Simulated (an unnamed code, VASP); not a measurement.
## NiO in VASP and in the unnamed code

POSCAR

```
NiO
1.0
    0.0000000000      2.0504084900      2.0504084900
    2.0504084900      0.0000000000      2.0504084900
    2.0504084900      2.0504084900      0.0000000000
Ni O
1 1
Direct
    0.0000000000      0.0000000000      0.0000000000
    0.5000000000      0.5000000000      0.5000000000
```

The input INCAR.step1:

```
SYSTEM = NiO
PREC     = Accurate       ! precision mode
ENCUT    = 660            ! plane-wave cutoff, eV
ISMEAR   = -1             ! smearing method
SIGMA    = 0.1            ! smearing width, eV
LREAL    = .False.        ! projectors in reciprocal space
LASPH    = .True.         ! aspherical terms in the spheres
NELM     = 200            ! most SCF steps
LMAXMIX  = 4              ! l up to which the mixer works
LDAU     = .True.         ! DFT+U
LDAUTYPE = 2            
LDAUL    = 2 -1           ! shell
LDAUU    = 2.8 0          ! U, eV
LDAUJ    = 0 0          
NBANDS   = 15             ! bands
GGA      = PE             ! functional
ALGO     = Normal         ! electronic algorithm
EDIFF    = 1E-5           ! SCF threshold, eV
LWAVE    = .True.         ! write WAVECAR
LCHARG   = .False.        ! write CHGCAR
GGA_COMPAT= .False.
```

INCAR.step2

```
SYSTEM = NiO
PREC     = Accurate       ! precision mode
ENCUT    = 660            ! plane-wave cutoff, eV
EDIFF    = 1E-6           ! SCF threshold, eV
ISMEAR   = -1             ! smearing method
SIGMA    = 0.1            ! smearing width, eV
LREAL    = .False.        ! projectors in reciprocal space
LASPH    = .True.         ! aspherical terms in the spheres
NELM     = 200            ! most SCF steps
ALGO     = Normal         ! electronic algorithm
ISIF     = 2              ! what is computed and relaxed
LWAVE    = .False.        ! write WAVECAR
LCHARG   = .False.        ! write CHGCAR
LMAXMIX  = 4              ! l up to which the mixer works
LDAU     = .True.         ! DFT+U
LDAUTYPE = 2            
LDAUL    = 2 -1           ! shell
LDAUU    = 2.8 0          ! U, eV
LDAUJ    = 0 0          
LDAUPRINT= 1            
METAGGA  = R2SCAN         ! meta-GGA
LMIXTAU  = .True.       
NBANDS   = 15             ! bands
ISTART   = 1            
GGA_COMPAT= .False.
```

The input KPOINTS:

```
regular mesh
0
Gamma
  10 10 10
  0 0 0
```

Input for the unnamed code:

```yaml
crystal:
  lattice:
    - [0.0, 2.05040849, 2.05040849]
    - [2.05040849, 0.0, 2.05040849]
    - [2.05040849, 2.05040849, 0.0]
  atoms:
    - { symbol: Ni, position: [0.0, 0.0, 0.0] }
    - { symbol: O, position: [0.5, 0.5, 0.5] }
kpoints:
  mp_grid: { grid: [10, 10, 10], shift: [0, 0, 0] }
magnetization:
  spin_polarized: false
scf:
  occupations: { method: fermi_dirac }
  lower_state_search: "off"
  max_iter: 200
hamiltonian:
  pseudopotentials: { kind: paw }
  xc: r2scan
  hubbard:
    sites: [{ species: Ni, l: d, u_eff: 2.8 }]
    projectors: all-electron-ortho-atomic
basis:
  ecutwfc: 500
  fft_grid_basis: typed
output:
  forces: true
  stress: true
  eigenvalues: true
  bader: true
  populations: true
  elf: true
  write_potential: true
  volumetric_format: npy
  dos:
    e_range: [-12, 8]
    de: 0.05
    projected: { site_lists: { Ni: [Ni], O: [O] } }
checkpoint:
  read: saved_state
```

Alike in both runs: task single point; functional r2SCAN; k mesh 10 × 10 × 10; no spin polarisation; Hubbard terms Ni d U = 2.8 eV.

|  | VASP | unnamed code |
| --- | --- | --- |
| version | VASP 6.6.1 | unnamed code |
| potentials or method | VASP PAW PBE potentials, release 64 (Ni, O) | PAW plane waves |
| plane-wave cutoff (eV) | 660 | 500 |
| occupations | fermi-dirac, width 0.1 eV | fermi-dirac |
| valence electrons in the cell | 16 | 24 |

```tsv
	VASP	unnamed code	unnamed code less VASP
pressure (GPa)	-3.1	1.9	+4.91
```

VASP's potentials were made for PBE, not for r2SCAN. The programs project onto different local orbitals, so the same U acts differently, and such runs can settle in different states. VASP's potentials hold 16 valence electrons a cell and the unnamed code's 24, so a difference there can come from the potentials and not from the codes. The unnamed code's warnings: filled band counts differ across k points.
